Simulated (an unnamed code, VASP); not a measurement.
## CuRu2: VASP beside the unnamed code

```
Cu Ru
1.0
     0.00000    3.42203    3.42203
     3.42203    0.00000    3.42203
     3.42203    3.42203    0.00000
Cu Ru
2 4
Direct
  0.50000 0.50000 0.50000
  0.75000 0.75000 0.75000
  0.12500 0.12500 0.12500
  0.62500 0.12500 0.12500
  0.12500 0.62500 0.12500
  0.12500 0.12500 0.62500
```

Change from the starting cell: species swapped into the CeAl2 type (Fd-3m, No. 227).

Alike in both runs: task single point; functional PBE; k mesh 4 × 4 × 4; occupations gaussian, width 0.1 eV; no spin polarisation.

|  | VASP | unnamed code |
| --- | --- | --- |
| version | VASP 6.6.1 | unnamed code |
| potentials or method | VASP PAW PBE potentials, release 64 (Cu, Ru_pv) | scalar-relativistic, plane waves, PAW |
| plane-wave cutoff (eV) | 520 | 420 |
| valence electrons in the cell | 78 | 102 |

VASP gave:

| Item | Value |
| --- | --- |
| gap on the k mesh at the Fermi level (eV) | none |
| pressure (GPa) | 27.4 |

What did the unnamed code give for the same quantities?

gap on the k mesh at the Fermi level (eV): none; pressure (GPa): 27.0.

A gap of «none» marks a metal or a gap that the smearing closes. VASP's potentials hold 78 valence electrons a cell and the unnamed code's 102, so a difference there can come from the potentials and not from the codes.

The k mesh is coarse, so the values compare programs but aren't converged.

How long it took:

|  | VASP | unnamed code |
| --- | --- | --- |
| wall time | not given | 2.9 s |
| run on | 1 core | 1 thread |
| processor | Intel Xeon 6975P-C (Granite Rapids) | Arm Neoverse V2 |
| launch command | `mpirun -np 1 vasp_std > vasp.out` | `dft run input.yaml --threads 1 --pin off --max-ram 2560MiB --backend cpu --events-out ev --progress --plain --runs-dir out` |

Each run was timed once on a shared host, so it is rough. A time includes anything else that the run computed. The unnamed code was a development build.
